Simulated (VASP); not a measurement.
KAs2, 3 atoms in the cell. It takes space group P4/mmm (No. 123, tetragonal). Conventional cell: a = 3.843 Å, b = 3.843 Å, c = 5.704 Å, α = 90.00°, β = 90.00°, γ = 90.00°. Within 4.5 Å of K (site symmetry 4/mmm) lie 8 As at 3.44 Å and 4 K at 3.84 Å. As (site symmetry mmm) has 4 As at 2.72 Å and 4 K at 3.44 Å within 3.6 Å. 

| Quantity | Value |
| --- | --- |
| Program | VASP 6.6.1 |
| Task | single point |
| Functional | PBE |
| Potentials or basis | VASP PAW PBE potentials, release 64 (K_sv, As) |
| Cutoff | 520 eV |
| k mesh | 4 × 4 × 4 |
| Occupations | gaussian, width 0.1 eV |
| Spin | no spin polarisation |
| Dipole correction | no |
| Further INCAR settings | ALGO = Normal; EDIFF = 1e-06; NBANDS = 16 |

Potentials or basis: VASP PAW PBE potentials, release 64 (K_sv, As).

The run is started by

```bash
$ cat potpaw_PBE.64/K_sv/POTCAR potpaw_PBE.64/As/POTCAR > POTCAR
$ mpirun -np 1 vasp_std > vasp.out
```

Hardware: 1 thread of Intel(R) Xeon(R) 6975P-C (Granite Rapids) (shared host).

**Question.** Estimate the wall time of this run.

**Answer.** Wall time 12 s on 1 thread of Intel(R) Xeon(R) 6975P-C (Granite Rapids) (shared host), peak memory 0.19 GiB. Counts: scf iterations 14, k points 18.
